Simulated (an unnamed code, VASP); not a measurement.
Two plane-wave programs on OsBr3

```
Os Br
1.0
     6.47679    0.00000    0.00000
    -3.23840    5.60907    0.00000
     0.00000    0.00000    5.85112
Os Br
2 6
Cartesian
  0.0000 0.0000 0.0000
  0.0000 0.0000 2.9256
  1.0088 1.7472 1.4628
  -1.0088 1.7472 4.3883
  4.4593 0.0000 1.4628
  2.2296 3.8618 4.3883
  -2.2296 3.8618 1.4628
  2.0175 0.0000 4.3883
```

Alike in both runs: task single point; functional r2SCAN; k mesh 6 × 6 × 6; occupations gaussian, width 0.161 eV; no spin polarisation.

|  | VASP | unnamed code |
| --- | --- | --- |
| version | VASP 6.6.1 | unnamed code |
| potentials or method | VASP PAW PBE potentials, release 64 (Os, Br) | PAW plane waves |
| plane-wave cutoff (eV) | 520 | 500 |
| valence electrons in the cell | 58 | 74 |

```csv
,VASP,unnamed code,unnamed code less VASP
pressure (GPa),2.0,1.7,-0.30
"traceless stress, the component that is largest in VASP (GPa)",-0.49,-0.53,-0.034
rms of the force components (eV/Å),0.155,0.118,-0.0363
```

VASP's potentials were made for PBE, not for r2SCAN. Atom by atom the forces differ by 0.036 eV/Å (rms over components). With one functional, cell and mesh, what is left measures potentials, basis and numerics. VASP's potentials hold 58 valence electrons a cell and the unnamed code's 74, so a difference there can come from the potentials and not from the codes. The unnamed code's warnings: structure snapped to symmetry.

Neither program's run includes spin-orbit coupling.
